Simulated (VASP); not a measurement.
# Ru (P6_3/mmc) in VASP: notebook

Ru is run at these levels: PBE; tasks: relaxation of shape and atoms at fixed volume.

Everything below comes from runs of VASP 6.6.1. Logs are shortened: lines on timing, memory, paths and dates and some standing lists are left out, and cuts for length are marked.

## Step 1: The cell of the first run

Symmetry: P6_3/mmc, No. 194, hexagonal system. Conventional cell: a = 2.635 Å, b = 2.635 Å, c = 4.166 Å, α = 90.00°, β = 90.00°, γ = 120.00°. Within 3.4 Å of Ru (site symmetry -6m2) lie 12 Ru at 2.58 to 2.64 Å.

## Step 2: Relaxation of shape and atoms at fixed volume, PBE (12.53 Å³/atom)

The input, INCAR:

```
SYSTEM = Ru
PREC = Accurate
ENCUT = 500
EDIFF = 1E-7
ISMEAR = 0
SIGMA = 0.03
LREAL = .FALSE.
LASPH = .TRUE.
NELM = 120
ALGO = Normal
ISIF = 4
LWAVE = .FALSE.
LCHARG = .FALSE.
GGA = PE
IBRION = 2
NSW = 50
EDIFFG = -0.01
GGA_COMPAT = .FALSE.
NELMIN = 4
```

The input, KPOINTS:

```
Automatic mesh
0
G
  24 24 14
  0 0 0
```

The input, POSCAR:

```
Ru
1.0
    2.6350991606      0.0000000000      0.0000000000
   -1.3175495803      2.2820628146      0.0000000000
    0.0000000000      0.0000000000      4.1662548235
Ru
2
Direct
    0.3333333333      0.6666666667      0.2500000000
    0.6666666667      0.3333333333      0.7500000000
```

Potentials or basis: VASP PAW PBE potentials, release 64 (Ru_pv).

The run is started by

```bash
$ cat potpaw_PBE.64/Ru_pv/POTCAR > POTCAR
$ mpirun -np 1 vasp_std > vasp.out
```

OUTCAR:

```text
SYSTEM = Ru
   PREC = Accurate
   ENCUT = 500
   EDIFF = 1E-7
   ISMEAR = 0
   LREAL = .FALSE.
   LASPH = .TRUE.
   NELM = 120
   ISIF = 4
   GGA = PE
   IBRION = 2
   NSW = 50
   EDIFFG = -0.01
   NELMIN = 4

 ion  position               nearest neighbor table
   1  0.333  0.667  0.250-   2 2.58   2 2.58   2 2.58   2 2.58   2 2.58   2 2.58
   2  0.667  0.333  0.750-   1 2.58   1 2.58   1 2.58   1 2.58   1 2.58   1 2.58

  LATTYP: Found a hexagonal cell.
 ALAT       =     2.6350991606
 C/A-ratio  =     1.5810618765

  Lattice vectors:

 A1 = (   2.6350991606,   0.0000000000,   0.0000000000)
 A2 = (  -1.3175495803,   2.2820628146,   0.0000000000)
 A3 = (   0.0000000000,   0.0000000000,   4.1662548235)

Analysis of symmetry for initial positions (statically):
=====================================================================
 Subroutine PRICEL returns:
 Original cell was already a primitive cell.

 Routine SETGRP: Setting up the symmetry group for a
 hexagonal supercell.

 Subroutine GETGRP returns: Found 24 space group operations
 (whereof 12 operations were pure point group operations)
 out of a pool of 24 trial point group operations.

The static configuration has the point symmetry D_3d.
 The point group associated with its full space group is D_6h.

Analysis of symmetry for dynamics (positions and initial velocities):
=====================================================================
 Subroutine PRICEL returns:
 Original cell was already a primitive cell.

 Routine SETGRP: Setting up the symmetry group for a
 hexagonal supercell.

 Subroutine GETGRP returns: Found 24 space group operations
 (whereof 12 operations were pure point group operations)
 out of a pool of 24 trial point group operations.

The dynamic configuration has the point symmetry D_3d.
 The point group associated with its full space group is D_6h.

 Subroutine INISYM returns: Found 24 space group operations
 (whereof 12 operations are pure point group operations),
 and found     1 'primitive' translations

----------------------------------------------------------------------------------------

                                     Primitive cell

  volume of cell :      25.0536

  direct lattice vectors                    reciprocal lattice vectors
     2.635099161  0.000000000  0.000000000     0.379492360  0.219100016  0.000000000
    -1.317549580  2.282062815  0.000000000     0.000000000  0.438200033  0.000000000
     0.000000000  0.000000000  4.166254824     0.000000000  0.000000000  0.240023725

  length of vectors
     2.635099161  2.635099161  4.166254824     0.438200033  0.438200033  0.240023725

  position of ions in fractional coordinates (direct lattice)
     0.333333333  0.666666667  0.250000000
     0.666666667  0.333333333  0.750000000

  ion indices of the primitive-cell ions
   primitive index   ion index
                 1           1
                 2           2

----------------------------------------------------------------------------------------

 KPOINTS: Automatic mesh

Automatic generation of k-mesh.
 Grid dimensions read from file:
 generate k-points for:   24   24   14

 Generating k-lattice:

  Cartesian coordinates                     Fractional coordinates (reciprocal lattice)
     0.015812182  0.009129167  0.000000000     0.041666667  0.000000000  0.000000000
     0.000000000  0.018258335  0.000000000     0.000000000  0.041666667  0.000000000
     0.000000000  0.000000000  0.017144552     0.000000000  0.000000000  0.071428571

  Length of vectors
     0.018258335  0.018258335  0.017144552

  Shift w.r.t. Gamma in fractional coordinates (k-lattice)
     0.000000000  0.000000000  0.000000000

 Subroutine IBZKPT returns following result:
 ===========================================

 Found    488 irreducible k-points:

 Following reciprocal coordinates:
            Coordinates               Weight
  0.000000  0.000000  0.000000      1.000000
  0.041667  0.000000  0.000000      6.000000
  0.083333  0.000000  0.000000      6.000000
  0.125000  0.000000  0.000000      6.000000
  0.166667 -0.000000  0.000000      6.000000
  0.208333  0.000000  0.000000      6.000000
[... 16 lines left out ...]
  0.416667  0.041667  0.000000     12.000000
  0.458333  0.041667  0.000000     12.000000
 [... further k-points ...]
   k-points           NKPTS =    488   k-points in BZ     NKDIM =    488   number of bands    NBANDS=     18
   number of dos      NEDOS =    301   number of ions     NIONS =      2
   total plane-waves  NPLWV =  12000
   dimension x,y,z NGX =    20 NGY =   20 NGZ =   30
   dimension x,y,z NGXF=    40 NGYF=   40 NGZF=   60
   ions per type =               2
   NGX,Y,Z   is equivalent  to a cutoff of  12.62, 12.62, 11.97 a.u.
   NGXF,Y,Z  is equivalent  to a cutoff of  25.24, 25.24, 23.94 a.u.
 SYSTEM =  Ru
   PREC   = accura    normal or accurate (medium, high low for compatibility)
   ISTART =      0    job   : 0-new  1-cont  2-samecut
   ICHARG =      2    charge: 1-file 2-atom 10-const
   ISPIN  =      1    spin polarized calculation?
   LNONCOLLINEAR =      F non collinear calculations
   LSORBIT =      F    spin-orbit coupling
   LASPH  =      T    aspherical Exc in radial PAW
   ENCUT  =  500.0 eV  36.75 Ry    6.06 a.u.   4.80  4.80  7.60*2*pi/ulx,y,z
   NELM   =    120;   NELMIN=  4; NELMDL= -5     # of ELM steps
   EDIFF  = 0.1E-06   stopping-criterion for ELM
   LREAL  =      F    real-space projection
   EDIFFG = -.1E-01   stopping-criterion for IOM
   NSW    =     50    number of steps for IOM
   IBRION =      2    ionic relax: 0-MD 1-quasi-New 2-CG
   NFREE  =      1    steps in history (QN), initial steepest desc. (CG)
   ISIF   =      4    stress and relaxation
   ISYM   =      2    0-nonsym 1-usesym 2-fastsym
   POTIM  = 0.5000    time-step for ionic-motion
   TEBEG  =    0.0;   TEEND  =   0.0 temperature during run
   PSTRESS=    0.0 pullay stress
   NELECT =      28.0000    total number of electrons
   NUPDOWN=      -1.0000    fix difference up-down
   EMIN   =  10.00;   EMAX   =-10.00  energy-range for DOS
   EFERMI =   0.00;   METHOD = LEGACY
   ISMEAR =     0;   SIGMA  =   0.03  broadening in eV -4-tet -1-fermi 0-gaus
   EFERMI_NEDOS =   21; number of points for ismear=-14 and -15
   IALGO  =     38    algorithm
   IMIX   =      4    mixing-type and parameters
     AMIX     =   0.40;   BMIX     =  1.00
     AMIX_MAG =   1.60;   BMIX_MAG =  1.00
  volume/ion in A,a.u.               =      12.53        84.54
  Fermi-wavevector in a.u.,A,eV,Ry     =   1.698911  3.210477 39.270492  2.886300
  Thomas-Fermi vector in A             =   2.779324
   LORBIT       =      0    0 simple, 1 ext, 2 COOP (PROOUT), +10 PAW based schemes
   GGA     = PE    functional components
   LHFCALC =     F    Hartree Fock is set to
   AEXX    =    0.0000 exact exchange contribution
   IVDW    =     0    specifies the selected vdW correction
   LEPSILON=     F    determine dielectric tensor
   LRPA    =     F    only Hartree local field effects (RPA)
 conjugate gradient relaxation of ions
 non-spin polarized calculation
 Gauss-broadening in eV      SIGMA  =   0.03
  energy-cutoff  :      500.00
  volume of cell :       25.05
 maximum number of plane-waves:       656
 NGX is ok and might be reduce to    20

--------------------------------------- Ionic step        1  -------------------------------------------

 number of electron      27.9999990 magnetization

 Free energy of the ion-electron system (eV)
  ---------------------------------------------------
  ext. energy  EPLUGINS =         0.00000000
  ---------------------------------------------------
  free energy    TOTEN  =       -18.20378891 eV

  energy without entropy =      -18.20286782  energy(sigma->0) =      -18.20332836

------------------------ aborting loop because EDIFF is reached ----------------------------------------

  FORCE on cell =-STRESS in cart. coord.  units (eV):
  Direction    XX          YY          ZZ          XY          YZ          ZX
  --------------------------------------------------------------------------------------
  -------------------------------------------------------------------------------------
  Total        5.7378980      5.7378980      5.8715591      0.0000000      0.0000000      0.0000000
  in kB      366.9382789    366.9382789    375.4858975      0.0000000      0.0000000      0.0000000
  external PRESSURE =     369.7874851 kB  Pullay stress =       0.0000000 kB
[... 57 lines left out ...]
  energy  without entropy=      -18.2028170488  energy(sigma->0) =      -18.20328577

--------------------------------------- Ionic step        3  -------------------------------------------

 number of electron      27.9999990 magnetization

 Free energy of the ion-electron system (eV)
  ---------------------------------------------------
  ext. energy  EPLUGINS =         0.00000000
  ---------------------------------------------------
  free energy    TOTEN  =       -18.20385282 eV

  energy without entropy =      -18.20292444  energy(sigma->0) =      -18.20338863

 E-fermi :  14.3819     XC(G=0): -14.6254

 val. band max:       14.3789988768   @ k =   0.2083   0.0833   0.1429
 cond. band min:      14.3840020172   @ k =   0.1667   0.1250   0.1429
 fundamental gap:      0.0050031403
 Fermi energy:        14.3818696462

 k-point     1 :       0.0000    0.0000    0.0000
  band No.  band energies     occupation
      1     -29.6187      2.00000
      2     -28.4080      2.00000
      3     -28.4080      2.00000
      4     -28.1910      2.00000
      5     -28.1910      2.00000
      6     -28.1350      2.00000
[... 10 lines left out ...]
     17      15.7016      0.00000
     18      15.7737      0.00000
[... 466 lines left out ...]
      2     -29.1312      2.00000
      3     -28.9925      2.00000
      4     -28.7175      2.00000
      5     -28.5119      2.00000
      6     -28.3554      2.00000
[... 10 lines left out ...]
     17      18.7914      0.00000
     18      21.4013      0.00000

 [... further k-points ...]

------------------------ aborting loop because EDIFF is reached ----------------------------------------

  FORCE on cell =-STRESS in cart. coord.  units (eV):
  Direction    XX          YY          ZZ          XY          YZ          ZX
  --------------------------------------------------------------------------------------
  -------------------------------------------------------------------------------------
  Total        5.7785489      5.7785489      5.7784951      0.0000000      0.0000000      0.0000000
  in kB      369.5379008    369.5379008    369.5344633      0.0000000      0.0000000      0.0000000
  external PRESSURE =     369.5367550 kB  Pullay stress =       0.0000000 kB
[... 17 lines left out ...]
  FREE ENERGIE OF THE ION-ELECTRON SYSTEM (eV)
  ---------------------------------------------------
  free  energy   TOTEN  =       -18.2038528156 eV

  energy  without entropy=      -18.2029244429  energy(sigma->0) =      -18.20338863

 reached required accuracy - stopping structural energy minimisation
```

It took 5.4 min on 1 thread of Oxide Virtual Turin-like, shared host; peak memory 0.25 GiB.

Results:

- Free energy: -18.2039 eV
- Energy gained by relaxing: 0.0 meV/atom
- Ionic steps: 3
- Pressure after relaxing: 37.0 GPa
- Band gap on the k mesh: zero (bands 14 and 15 overlap by 3.62 eV)

Final structure:
```xyz
2
Lattice="2.6338 0.0000 0.0000 -1.3169 2.2810 0.0000 0.0000 0.0000 4.1703" Properties=species:S:1:pos:R:3 pbc="T T T"
Ru    0.0000    1.5206    1.0426
Ru    1.3169    0.7603    3.1277
```

## Step 3: Relaxation of shape and atoms at fixed volume, PBE (12.94 Å³/atom)

This run uses another cell than the first one, of 12.94 Å³/atom.

INCAR is that of step 2.

The input, KPOINTS:

```
regular mesh
0
G
  24 24 14
  0 0 0
```

The input, POSCAR:

```
Ru
1.0
    2.6650225528      0.0000000000      0.0000000000
   -1.3325112764      2.3079772324      0.0000000000
    0.0000000000      0.0000000000      4.2075030441
Ru
2
Direct
    0.3333333333      0.6666666667      0.2500000000
    0.6666666667      0.3333333333      0.7500000000
```

Potentials or basis: VASP PAW PBE potentials, release 64 (Ru_pv).

The run is started by

```bash
$ cat potpaw_PBE.64/Ru_pv/POTCAR > POTCAR
$ mpirun -np 1 vasp_std > vasp.out
```

OUTCAR:

```text
SYSTEM = Ru
   PREC = Accurate
   ENCUT = 500
   EDIFF = 1E-7
   ISMEAR = 0
   LREAL = .FALSE.
   LASPH = .TRUE.
   NELM = 120
   ISIF = 4
   GGA = PE
   IBRION = 2
   NSW = 50
   EDIFFG = -0.01
   NELMIN = 4

 ion  position               nearest neighbor table
   1  0.333  0.667  0.250-   2 2.61   2 2.61   2 2.61   2 2.61   2 2.61   2 2.61
   2  0.667  0.333  0.750-   1 2.61   1 2.61   1 2.61   1 2.61   1 2.61   1 2.61

  LATTYP: Found a hexagonal cell.
 ALAT       =     2.6650225528
 C/A-ratio  =     1.5787870312

  Lattice vectors:

 A1 = (   2.6650225528,   0.0000000000,   0.0000000000)
 A2 = (  -1.3325112764,   2.3079772324,   0.0000000000)
 A3 = (   0.0000000000,   0.0000000000,   4.2075030441)

Analysis of symmetry for initial positions (statically):
=====================================================================
 Subroutine PRICEL returns:
 Original cell was already a primitive cell.

 Routine SETGRP: Setting up the symmetry group for a
 hexagonal supercell.

 Subroutine GETGRP returns: Found 24 space group operations
 (whereof 12 operations were pure point group operations)
 out of a pool of 24 trial point group operations.

The static configuration has the point symmetry D_3d.
 The point group associated with its full space group is D_6h.

Analysis of symmetry for dynamics (positions and initial velocities):
=====================================================================
 Subroutine PRICEL returns:
 Original cell was already a primitive cell.

 Routine SETGRP: Setting up the symmetry group for a
 hexagonal supercell.

 Subroutine GETGRP returns: Found 24 space group operations
 (whereof 12 operations were pure point group operations)
 out of a pool of 24 trial point group operations.

The dynamic configuration has the point symmetry D_3d.
 The point group associated with its full space group is D_6h.

 Subroutine INISYM returns: Found 24 space group operations
 (whereof 12 operations are pure point group operations),
[... 124 lines left out ...]
   IVDW    =     0    specifies the selected vdW correction
   LEPSILON=     F    determine dielectric tensor
   LRPA    =     F    only Hartree local field effects (RPA)
 conjugate gradient relaxation of ions
 non-spin polarized calculation
 Gauss-broadening in eV      SIGMA  =   0.03
  energy-cutoff  :      500.00
  volume of cell :       25.88
 maximum number of plane-waves:       693
 NGX is ok and might be reduce to    20

--------------------------------------- Ionic step        1  -------------------------------------------

 number of electron      27.9999992 magnetization

 Free energy of the ion-electron system (eV)
  ---------------------------------------------------
  ext. energy  EPLUGINS =         0.00000000
  ---------------------------------------------------
  free energy    TOTEN  =       -18.35611342 eV

  energy without entropy =      -18.35513477  energy(sigma->0) =      -18.35562409

------------------------ aborting loop because EDIFF is reached ----------------------------------------

  FORCE on cell =-STRESS in cart. coord.  units (eV):
  Direction    XX          YY          ZZ          XY          YZ          ZX
  --------------------------------------------------------------------------------------
  -------------------------------------------------------------------------------------
  Total        3.5769341      3.5769341      3.7051931     -0.0000000      0.0000000     -0.0000000
  in kB      221.4443829    221.4443829    229.3847695     -0.0000000      0.0000000     -0.0000000
  external PRESSURE =     224.0911784 kB  Pullay stress =       0.0000000 kB
[... 59 lines left out ...]
--------------------------------------- Ionic step        3  -------------------------------------------

 number of electron      27.9999991 magnetization

 Free energy of the ion-electron system (eV)
  ---------------------------------------------------
  ext. energy  EPLUGINS =         0.00000000
  ---------------------------------------------------
  free energy    TOTEN  =       -18.35617740 eV

  energy without entropy =      -18.35519478  energy(sigma->0) =      -18.35568609

 E-fermi :  13.7497     XC(G=0): -14.4202

 val. band max:       13.7493611152   @ k =   0.1667   0.1250   0.1429
 cond. band min:      13.7501809099   @ k =   0.4167   0.0000   0.2143
 fundamental gap:      0.0008197947
 Fermi energy:        13.7497126412

 k-point     1 :       0.0000    0.0000    0.0000
  band No.  band energies     occupation
      1     -30.1051      2.00000
      2     -29.0153      2.00000
      3     -29.0153      2.00000
      4     -28.8172      2.00000
      5     -28.8172      2.00000
      6     -28.7650      2.00000
[... 481 lines left out ...]
      5     -29.1064      2.00000
      6     -28.9645      2.00000
[... 10 lines left out ...]
     17      17.9628      0.00000
     18      20.4950      0.00000

 [... further k-points ...]

------------------------ aborting loop because EDIFF is reached ----------------------------------------

  FORCE on cell =-STRESS in cart. coord.  units (eV):
  Direction    XX          YY          ZZ          XY          YZ          ZX
  --------------------------------------------------------------------------------------
  -------------------------------------------------------------------------------------
  Total        3.6157756      3.6157756      3.6158805     -0.0000000      0.0000000      0.0000000
  in kB      223.8490233    223.8490233    223.8555157     -0.0000000      0.0000000      0.0000000
  external PRESSURE =     223.8511874 kB  Pullay stress =       0.0000000 kB
[... 17 lines left out ...]
  FREE ENERGIE OF THE ION-ELECTRON SYSTEM (eV)
  ---------------------------------------------------
  free  energy   TOTEN  =       -18.3561773981 eV

  energy  without entropy=      -18.3551947790  energy(sigma->0) =      -18.35568609

 reached required accuracy - stopping structural energy minimisation
```

OSZICAR:

```text
N       E                     dE             d eps       ncg     rms          rms(c)
DAV:   1     0.281406688078E+03    0.28141E+03   -0.17764E+04 17592   0.170E+03
DAV:   2    -0.130500248166E+02   -0.29446E+03   -0.28866E+03 18574   0.492E+02
DAV:   3    -0.195763243847E+02   -0.65263E+01   -0.63813E+01 18518   0.788E+01
[... 23 lines left out ...]
DAV:   3    -0.183561766830E+02    0.98343E-04   -0.34021E-04 20972   0.131E-01    0.124E-02
DAV:   4    -0.183561773503E+02   -0.66727E-06   -0.97436E-06 20952   0.364E-02    0.940E-03
DAV:   5    -0.183561775402E+02   -0.18992E-06   -0.70060E-07 20806   0.626E-03    0.471E-03
DAV:   6    -0.183561774056E+02    0.13459E-06   -0.30418E-07 10918   0.686E-03    0.978E-04
DAV:   7    -0.183561773981E+02    0.74806E-08   -0.23185E-08  8972   0.166E-03
   3 F= -.18356177E+02 E0= -.18355686E+02  d E =-.639784E-04
```

Run time: 6.2 min. Hardware: 1 thread of Oxide Virtual Turin-like, shared host; peak memory 0.25 GiB.

Results:

| Property | Result |
| --- | --- |
| Free energy | -18.3562 eV |
| Energy gained by relaxing | 0.0 meV/atom |
| Ionic steps | 3 |
| Pressure after relaxing | 22.4 GPa |
| Band gap on the k mesh | zero (bands 14 and 15 overlap by 3.43 eV) |

Final structure:
```yaml
crystal:
  lattice:
    - [2.66369, 0.00000, 0.00000]
    - [-1.33185, 2.30682, 0.00000]
    - [0.00000, 0.00000, 4.21171]
  atoms:
    - { symbol: Ru, position: [0.33333, 0.66667, 0.25000] }
    - { symbol: Ru, position: [0.66667, 0.33333, 0.75000] }
```

Levels at points of the mesh, in eV from the Fermi level:
```
           k point  band 12  band 13  band 14  band 15  band 16  band 17
(0.00, 0.00, 0.00)    -2.07    -2.07    -1.51    -1.51     1.26     1.26
(0.50, 0.00, 0.00)    -1.88    -1.62     1.53     1.98     2.07     4.33
(0.00, 0.00, 0.50)    -2.98    -2.87    -2.87     0.59     0.59     0.59
(0.50, 0.00, 0.50)    -1.15     0.47     0.47     1.81     1.81     3.58
```
